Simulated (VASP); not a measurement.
# Mn3SnN (Pm-3m) in VASP: single point with LDA

Aim: the single point of Mn3SnN with LDA.

Everything below comes from runs of VASP 6.6.1. Logs are shortened: lines on timing, memory, paths and dates and some standing lists are left out, and cuts for length are marked.

**1. The cell of the first run**

The structure is cubic, space group Pm-3m (No. 221). The conventional cell has a = 3.879 Å, b = 3.879 Å, c = 3.879 Å, α = 90.00°, β = 90.00°, γ = 90.00°. Within 2.6 Å of Mn (site symmetry 4/mmm) lie 2 N at 1.94 Å. Sn (site symmetry m-3m) has 12 Mn at 2.74 Å and 8 N at 3.36 Å within 3.6 Å. N (site symmetry m-3m) has 6 Mn at 1.94 Å within 2.6 Å.

**2. Single point, LDA, collinear spin, ferromagnetic start**

INCAR

```
SYSTEM = Mn3SnN
PREC     = Accurate       ! precision mode
ENCUT    = 600            ! plane-wave cutoff, eV
EDIFF    = 1E-6           ! SCF threshold, eV
ISMEAR   = -1             ! smearing method
SIGMA    = 0.15           ! smearing width, eV
LREAL    = .False.        ! projectors in reciprocal space
LASPH    = .True.         ! aspherical terms in the spheres
NELM     = 200            ! most SCF steps
ALGO     = Normal         ! electronic algorithm
ISIF     = 2              ! what is computed and relaxed
LWAVE    = .False.        ! write WAVECAR
LCHARG   = .False.        ! write CHGCAR
ISPIN    = 2              ! spin polarisation
MAGMOM   = 3.86 3.86 3.86 0.4 0.49 ! initial moments
LORBIT   = 11             ! projections on sites
NUPDOWN  = 14.4           ! fixed moment
LMAXMIX  = 4              ! l up to which the mixer works
GGA      = CA             ! functional
NBANDS   = 41             ! bands
GGA_COMPAT= .False.
```

KPOINTS

```
regular mesh
0
Gamma
  6 6 6
  0 0 0
```

POSCAR

```
Mn3SnN
1.0
    3.8789410000      0.0000000000      0.0000000000
    0.0000000000      3.8789410000      0.0000000000
    0.0000000000      0.0000000000      3.8789410000
Mn Sn N
3 1 1
Direct
    0.0000000000      0.5000000000      0.5000000000
    0.5000000000      0.5000000000      0.0000000000
    0.5000000000      0.0000000000      0.5000000000
    0.0000000000      0.0000000000      0.0000000000
    0.5000000000      0.5000000000      0.5000000000
```

Potentials or basis: VASP PAW LDA potentials, release 64 (Mn_pv, Sn_d, N).

Started as:

```
$ cat potpaw_LDA.64/Mn_pv/POTCAR potpaw_LDA.64/Sn_d/POTCAR potpaw_LDA.64/N/POTCAR > POTCAR
$ mpirun -np 1 vasp_std > vasp.out
```

OUTCAR:

```text
SYSTEM = Mn3SnN
   PREC = Accurate
   ENCUT = 600
   EDIFF = 1E-6
   ISMEAR = -1
   LREAL = .False.
   LASPH = .True.
   NELM = 200
   ISIF = 2
   ISPIN = 2
   LORBIT = 11
   NUPDOWN = 14.4
   GGA = CA

 ion  position               nearest neighbor table
   1  0.000  0.500  0.500-   5 1.94   5 1.94   4 2.74   2 2.74   2 2.74   4 2.74   3 2.74   4 2.74
                             4 2.74   2 2.74   3 2.74   3 2.74   2 2.74   3 2.74
   2  0.500  0.500  0.000-   5 1.94   5 1.94   4 2.74   1 2.74   1 2.74   3 2.74   3 2.74   3 2.74
                             4 2.74   3 2.74   1 2.74   4 2.74   1 2.74   4 2.74
   3  0.500  0.000  0.500-   5 1.94   5 1.94   4 2.74   1 2.74   2 2.74   4 2.74   1 2.74   2 2.74
                             2 2.74   2 2.74   1 2.74   4 2.74   4 2.74   1 2.74
   4  0.000  0.000  0.000-   1 2.74   2 2.74   3 2.74   1 2.74   3 2.74   1 2.74   2 2.74   1 2.74
                             2 2.74   3 2.74   3 2.74   2 2.74
   5  0.500  0.500  0.500-   1 1.94   2 1.94   3 1.94   2 1.94   3 1.94   1 1.94

  LATTYP: Found a simple cubic cell.
 ALAT       =     3.8789410000

  Lattice vectors:

 A1 = (   3.8789410000,   0.0000000000,   0.0000000000)
 A2 = (   0.0000000000,   3.8789410000,   0.0000000000)
 A3 = (   0.0000000000,   0.0000000000,   3.8789410000)

Analysis of symmetry for initial positions (statically):
=====================================================================
 Subroutine PRICEL returns:
 Original cell was already a primitive cell.

 Routine SETGRP: Setting up the symmetry group for a
 simple cubic supercell.

 Subroutine GETGRP returns: Found 48 space group operations
 (whereof 48 operations were pure point group operations)
 out of a pool of 48 trial point group operations.

The static configuration has the point symmetry O_h .

Analysis of symmetry for dynamics (positions and initial velocities):
=====================================================================
 Subroutine PRICEL returns:
 Original cell was already a primitive cell.

 Routine SETGRP: Setting up the symmetry group for a
 simple cubic supercell.

 Subroutine GETGRP returns: Found 48 space group operations
 (whereof 48 operations were pure point group operations)
 out of a pool of 48 trial point group operations.

The dynamic configuration has the point symmetry O_h .

Analysis of structural, dynamic, and magnetic symmetry:
=====================================================================
 Subroutine PRICEL returns:
 Original cell was already a primitive cell.

 Routine SETGRP: Setting up the symmetry group for a
 simple cubic supercell.

 Subroutine GETGRP returns: Found 48 space group operations
 (whereof 48 operations were pure point group operations)
 out of a pool of 48 trial point group operations.

The overall configuration has the point symmetry O_h .

 Subroutine INISYM returns: Found 48 space group operations
 (whereof 48 operations are pure point group operations),
 and found     1 'primitive' translations

----------------------------------------------------------------------------------------

                                     Primitive cell

  volume of cell :      58.3633

  direct lattice vectors                    reciprocal lattice vectors
     3.878941000  0.000000000  0.000000000     0.257802323  0.000000000  0.000000000
     0.000000000  3.878941000  0.000000000     0.000000000  0.257802323  0.000000000
     0.000000000  0.000000000  3.878941000     0.000000000  0.000000000  0.257802323

  length of vectors
     3.878941000  3.878941000  3.878941000     0.257802323  0.257802323  0.257802323

  position of ions in fractional coordinates (direct lattice)
     0.000000000  0.500000000  0.500000000
     0.500000000  0.500000000  0.000000000
     0.500000000  0.000000000  0.500000000
     0.000000000  0.000000000  0.000000000
     0.500000000  0.500000000  0.500000000

  ion indices of the primitive-cell ions
   primitive index   ion index
                 1           1
                 2           2
                 3           3
[... 26 lines left out ...]

 Found     20 irreducible k-points:

 Following reciprocal coordinates:
            Coordinates               Weight
  0.000000  0.000000  0.000000      1.000000
  0.166667  0.000000  0.000000      6.000000
  0.333333  0.000000  0.000000      6.000000
  0.500000  0.000000  0.000000      3.000000
  0.166667  0.166667  0.000000     12.000000
  0.333333  0.166667  0.000000     24.000000
[... 12 lines left out ...]
  0.500000  0.500000  0.333333      6.000000
  0.500000  0.500000  0.500000      1.000000
   k-points           NKPTS =     20   k-points in BZ     NKDIM =     20   number of bands    NBANDS=     41
   number of dos      NEDOS =    301   number of ions     NIONS =      5
   total plane-waves  NPLWV =  32768
   dimension x,y,z NGX =    32 NGY =   32 NGZ =   32
   dimension x,y,z NGXF=    64 NGYF=   64 NGZF=   64
   ions per type =               3   1   1
   NGX,Y,Z   is equivalent  to a cutoff of  13.71, 13.71, 13.71 a.u.
   NGXF,Y,Z  is equivalent  to a cutoff of  27.43, 27.43, 27.43 a.u.
 SYSTEM =  Mn3SnN
   PREC   = accura    normal or accurate (medium, high low for compatibility)
   ISTART =      0    job   : 0-new  1-cont  2-samecut
   ICHARG =      2    charge: 1-file 2-atom 10-const
   ISPIN  =      2    spin polarized calculation?
   LNONCOLLINEAR =      F non collinear calculations
   LSORBIT =      F    spin-orbit coupling
   LASPH  =      T    aspherical Exc in radial PAW
   ENCUT  =  600.0 eV  44.10 Ry    6.64 a.u.   7.75  7.75  7.75*2*pi/ulx,y,z
   NELM   =    200;   NELMIN=  2; NELMDL= -5     # of ELM steps
   EDIFF  = 0.1E-05   stopping-criterion for ELM
   LREAL  =      F    real-space projection
   EDIFFG = 0.1E-04   stopping-criterion for IOM
   NSW    =      0    number of steps for IOM
   IBRION =     -1    ionic relax: 0-MD 1-quasi-New 2-CG
   NFREE  =      0    steps in history (QN), initial steepest desc. (CG)
   ISIF   =      2    stress and relaxation
   ISYM   =      2    0-nonsym 1-usesym 2-fastsym
   POTIM  = 0.5000    time-step for ionic-motion
   TEBEG  =    0.0;   TEEND  =   0.0 temperature during run
   PSTRESS=    0.0 pullay stress
   NELECT =      58.0000    total number of electrons
   NUPDOWN=      14.4000    fix difference up-down
   EMIN   =  10.00;   EMAX   =-10.00  energy-range for DOS
   EFERMI =   0.00;   METHOD = LEGACY
   ISMEAR =    -1;   SIGMA  =   0.15  broadening in eV -4-tet -1-fermi 0-gaus
   EFERMI_NEDOS =   21; number of points for ismear=-14 and -15
   IALGO  =     38    algorithm
   IMIX   =      4    mixing-type and parameters
     AMIX     =   0.40;   BMIX     =  1.00
     AMIX_MAG =   1.60;   BMIX_MAG =  1.00
  volume/ion in A,a.u.               =      11.67        78.77
  Fermi-wavevector in a.u.,A,eV,Ry     =   1.633695  3.087236 36.313398  2.668959
  Thomas-Fermi vector in A             =   2.725457
   LORBIT       =     11    0 simple, 1 ext, 2 COOP (PROOUT), +10 PAW based schemes
   GGA     = CA    functional components
   LHFCALC =     F    Hartree Fock is set to
   AEXX    =    0.0000 exact exchange contribution
   IVDW    =     0    specifies the selected vdW correction
   LEPSILON=     F    determine dielectric tensor
   LRPA    =     F    only Hartree local field effects (RPA)
 spin polarized calculation
  energy-cutoff  :      600.00
  volume of cell :       58.36
 maximum number of plane-waves:      1980
 NGX is ok and might be reduce to    32

 number of electron      57.9999973 magnetization      14.4000005

 Free energy of the ion-electron system (eV)
  ---------------------------------------------------
  ext. energy  EPLUGINS =         0.00000000
  ---------------------------------------------------
  free energy    TOTEN  =       -36.65069198 eV

  energy without entropy =      -36.50777830  energy(sigma->0) =      -36.57923514

 E-fermi :   9.2996     XC(G=0): -13.3993

 val. band max:       14.0192588497   @ k =   0.5000   0.3333   0.0000
 cond. band min:       9.3271702991   @ k =   0.1667   0.1667   0.0000
 fundamental gap:     -4.6920885506
 Fermi energy:        14.1286555785

 spin component 1

 k-point     1 :       0.0000    0.0000    0.0000
  band No.  band energies     occupation
      1     -38.3648      1.00000
      2     -38.3648      1.00000
      3     -38.3648      1.00000
      4     -38.2718      1.00000
      5     -38.2718      1.00000
      6     -38.2718      1.00000
[... 869 lines left out ...]
     40      18.9505      0.00000
     41      19.2330      0.00000
 Fermi energy:         9.2996129347

 spin component 2

 k-point     1 :       0.0000    0.0000    0.0000
  band No.  band energies     occupation
      1     -34.4297      1.00000
      2     -34.4297      1.00000
      3     -34.4297      1.00000
      4     -34.3017      1.00000
      5     -34.3017      1.00000
      6     -34.3017      1.00000
[... 869 lines left out ...]
     40      20.9893      0.00000
     41      20.9893      0.00000

------------------------ aborting loop because EDIFF is reached ----------------------------------------

  FORCE on cell =-STRESS in cart. coord.  units (eV):
  Direction    XX          YY          ZZ          XY          YZ          ZX
  --------------------------------------------------------------------------------------
  -------------------------------------------------------------------------------------
  Total       23.3656047     23.3656047     23.3656047     -0.0000000      0.0000000     -0.0000000
  in kB      641.4282533    641.4282533    641.4282533     -0.0000000      0.0000000     -0.0000000
  external PRESSURE =     641.4282533 kB  Pullay stress =       0.0000000 kB

 VOLUME and BASIS-vectors are now :
 -----------------------------------------------------------------------------
  energy-cutoff  :      600.00
  volume of cell :       58.36
      direct lattice vectors                 reciprocal lattice vectors
     3.878941000  0.000000000  0.000000000     0.257802323  0.000000000  0.000000000
     0.000000000  3.878941000  0.000000000     0.000000000  0.257802323  0.000000000
     0.000000000  0.000000000  3.878941000     0.000000000  0.000000000  0.257802323

 POSITION                                       TOTAL-FORCE (eV/Angst)
 -----------------------------------------------------------------------------------
      0.00000      1.93947      1.93947         0.000000      0.000000      0.000000
      1.93947      1.93947      0.00000         0.000000      0.000000      0.000000
      1.93947      0.00000      1.93947         0.000000      0.000000      0.000000
      0.00000      0.00000      0.00000         0.000000      0.000000      0.000000
      1.93947      1.93947      1.93947         0.000000      0.000000      0.000000
 -----------------------------------------------------------------------------------
    total drift:                                0.000000     -0.000000     -0.000000

  FREE ENERGIE OF THE ION-ELECTRON SYSTEM (eV)
  ---------------------------------------------------
  free  energy   TOTEN  =       -36.6506919841 eV

  energy  without entropy=      -36.5077783048  energy(sigma->0) =      -36.57923514

 total charge

# of ion       s       p       d       tot
------------------------------------------
    1        0.344   6.381   5.102  11.827
    2        0.344   6.381   5.102  11.827
    3        0.344   6.381   5.102  11.827
    4        1.194   1.624  10.041  12.859
    5        1.252   2.604   0.000   3.855
--------------------------------------------------
tot          3.477  23.370  25.349  52.196

 magnetization (x)

# of ion       s       p       d       tot
------------------------------------------
    1        0.063   0.087   3.962   4.113
    2        0.063   0.087   3.962   4.113
    3        0.063   0.087   3.962   4.113
    4        0.118   0.279   0.104   0.501
    5        0.045   0.343   0.000   0.388
--------------------------------------------------
tot          0.354   0.883  11.990  13.227
```

Wall time 2.6 min (1 thread of Intel Xeon 8259CL, shared host); peak memory 0.22 GiB.

What came out:

```yaml
Free_energy: -36.6507 eV
Pressure: 64.1 GPa
Net_moment: 14.40 μB per cell
Site_moments: Mn +4.11; Sn +0.50; N +0.39 μB
Valence_electrons_inside_the_program's_atomic_spheres: Mn 11.83; Sn 12.86; N 3.85
```

Caveat: the moment is held away from its start; the cell stands under pressure; spin-orbit coupling is left out, which moves the levels of the heavy elements; the total moment is fixed, so each spin has its own Fermi level and the state may be an excited one; the run started ferromagnetic, and an antiferromagnetic order may lie lower in energy.
